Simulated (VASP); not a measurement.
CdAg, 2 atoms in the cell. It takes space group Pm-3m (No. 221, cubic). Conventional cell: a = 3.328 Å, b = 3.328 Å, c = 3.328 Å, α = 90.00°, β = 90.00°, γ = 90.00°. Within 3.8 Å of Cd (site symmetry m-3m) lie 8 Ag at 2.88 Å and 6 Cd at 3.33 Å. Within 3.8 Å of Ag (site symmetry m-3m) lie 8 Cd at 2.88 Å and 6 Ag at 3.33 Å. 

- Program: VASP 6.6.1
- Task: single point
- Functional: BLYP
- Dispersion: D3(BJ)
- Potentials or basis: VASP PAW PBE potentials, release 64 (Cd, Ag)
- Cutoff: 500 eV
- k mesh: 10 × 10 × 10
- Occupations: methfessel-paxton, width 0.1 eV
- Spin: no spin polarisation
- Dipole correction: no
- Further INCAR settings: ALGO = Normal; EDIFF = 1e-06; NBANDS = 18

Potentials or basis: VASP PAW PBE potentials, release 64 (Cd, Ag).

Command:

```console
$ cat potpaw_PBE.64/Cd/POTCAR potpaw_PBE.64/Ag/POTCAR > POTCAR
$ mpirun -np 1 vasp_std > vasp.out
```

Hardware: 1 thread of Intel Xeon 8481C (shared host).

Q: How long does it take, and how much memory?

A: Run time: 28 s on 1 thread of Intel Xeon 8481C, with other jobs on the host, peak memory 0.17 GiB. Counts: scf iterations 12, k points 56.
